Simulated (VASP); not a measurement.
Set up this calculation in VASP 6.6.1, as the native input.

```yaml
Task: relaxation of cell and atoms
Functional: LDA
Potentials_or_basis: VASP PAW LDA potentials, release 64 (Si)
Cutoff: 500 eV
k_mesh: 8 × 8 × 8
Occupations: gaussian, width 0.01 eV
Spin: no spin polarisation
Dipole_correction: no
Further_INCAR_settings: ALGO = Normal; EDIFF = 1e-07; IBRION = 2; EDIFFG = -0.002; NSW = 100; ISIF = 3
```

The structure of Si lies in POSCAR:

```
Si
1.0
   -3.3254442900      3.3254442900      1.9223856600
    3.3254442900     -3.3254442900      1.9223856600
    3.3254442900      3.3254442900     -1.9223856600
Si
4
Direct
    0.1788010600      0.1788010600      0.3576021200
    0.8211989400      0.8211989400      0.6423978800
    0.1788010600      0.8211989400      0.0000000000
    0.8211989400      0.1788010600      0.0000000000
```

One way to write it, as run:

INCAR

```
PREC = Accurate ; ENCUT = 500
EDIFF = 1E-7 ; ISMEAR = 0
SIGMA = 0.01 ; LREAL = F
LASPH = T ; NELM = 120
ALGO = Normal ; ISIF = 3
LWAVE = F ; LCHARG = F
IBRION = 2 ; NSW = 100
EDIFFG = -0.002 ; GGA_COMPAT = F
NELMIN = 4
```

KPOINTS

```
Automatic mesh
0
Gamma
  8 8 8
```

Potentials or basis: VASP PAW LDA potentials, release 64 (Si).

Launch:

```bash
$ cat potpaw_LDA.64/Si/POTCAR > POTCAR
$ mpirun -np 1 vasp_std > vasp.out
```

Results of the run:

```json
{
 "Relaxed volume": "20.82 Å³/atom",
 "Relaxed cell": "a = 5.046 Å, b = 5.046 Å, c = 5.046 Å, α = 98.22°, β = 98.22°, γ = 135.57°",
 "Space group after relaxing (to 0.1 Å)": "I4/mmm (No. 139)",
 "Energy gained by relaxing": "2.6 meV/atom",
 "Ionic steps": "9",
 "Pressure after relaxing": "0.0 GPa",
 "Band gap on the k mesh": "0.15 eV (least direct gap 0.27 eV)"
}
```

It took 3.9 min on 1 thread of Intel Xeon 8259CL (shared host), peak memory 0.21 GiB.
